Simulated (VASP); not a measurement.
Here is a VASP 6.6.1 calculation.

The input INCAR:

```
ALGO = Normal ; EDIFF = 1E-6
ENCUT = 500 ; GGA = PE
GGA_COMPAT = False ; ISIF = 2
ISMEAR = 0 ; LASPH = True
LCHARG = True ; LELF = True
LREAL = False ; LVHAR = True
LWAVE = False ; NBANDS = 26
NELM = 120 ; PREC = Accurate
SIGMA = 0.02
```

File KPOINTS:

```
k-points
0
Gamma
  8 6 8
```

File POSCAR:

```
CdTe
1.0
    4.6805252835      0.0000000000      0.0000000000
    0.0000000000      6.6192623350      0.0000000000
    0.0000000000      0.0000000000      4.6805252835
Cd Te
2 2
Direct
    0.0000000000      0.0000000000      0.0000000000
    0.5000000000      0.5000000000      0.5000000000
    0.0000000000      0.2500000000      0.5000000000
    0.5000000000      0.7500000000      0.0000000000
```

Potentials or basis: VASP PAW PBE potentials, release 64 (Cd, Te).

The run is started by

```bash
$ cat potpaw_PBE.64/Cd/POTCAR potpaw_PBE.64/Te/POTCAR > POTCAR
$ mpirun -np 1 vasp_std > vasp.out
```

(1) Estimate the band gap on the k mesh.

(2) Predict the pressure.

## Answers

(1) 0.58 eV.

(2) 0.1 GPa.

Caveat: semilocal functionals underestimate gaps, and a narrow one can read as zero; spin-orbit coupling is left out, which moves the levels of the heavy elements.

Timing: the PBE single point behind this (4 atoms in its input) took 3.2 min of wall time on one MPI rank of Intel Xeon 8481C. The host was shared, so the time is rough.
